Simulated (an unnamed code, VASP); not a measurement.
RbCl: VASP beside the unnamed code

```
Rb Cl
1.0
     0.00000    3.31708    3.31708
     3.31708    0.00000    3.31708
     3.31708    3.31708    0.00000
Rb Cl
1 1
Cartesian
  0.0000 0.0000 0.0000
  3.3171 3.3171 3.3171
```

Change from the starting cell: volume scaled by 1.04.

Alike in both runs: task single point; functional PBEsol; k mesh 7 × 7 × 7; occupations fermi-dirac, width 0.05 eV; no spin polarisation.

|  | VASP | unnamed code |
| --- | --- | --- |
| version | VASP 6.6.1 | unnamed code |
| potentials or method | VASP PAW PBE potentials, release 64 (Rb_sv, Cl), cutoff 500 eV | all-electron LAPW, scalar-relativistic |

|  | VASP | unnamed code | unnamed code less VASP |
| --- | --- | --- | --- |
| gap on the k mesh at the Fermi level (eV) | 4.78 | 4.78 | +0.004 |
| least direct gap on the mesh (eV) | 4.78 | 4.78 | +0.004 |
| pressure (GPa) | -0.6 | -0.6 | -0.01 |

VASP's potentials were made for PBE, not for PBEsol. The unnamed code ran all-electron here, and VASP with PAW potentials.

Cost of the runs:

|  | VASP | unnamed code |
| --- | --- | --- |
| wall time | not given | 4.2 s |
| run on | 1 core | 1 thread |
| processor | AMD EPYC 9R45 (Zen 5) | Arm Neoverse V2 |
| launch command | `mpirun -np 1 vasp_std > vasp.out` | `dft run input.yaml --threads 1 --pin off --max-ram 3072MiB --backend cpu --events-out ev --progress --plain --runs-dir out` |

Each run was timed once on a shared host, so it is rough. A run may also have computed things that aren't shown. The unnamed code was a development build.
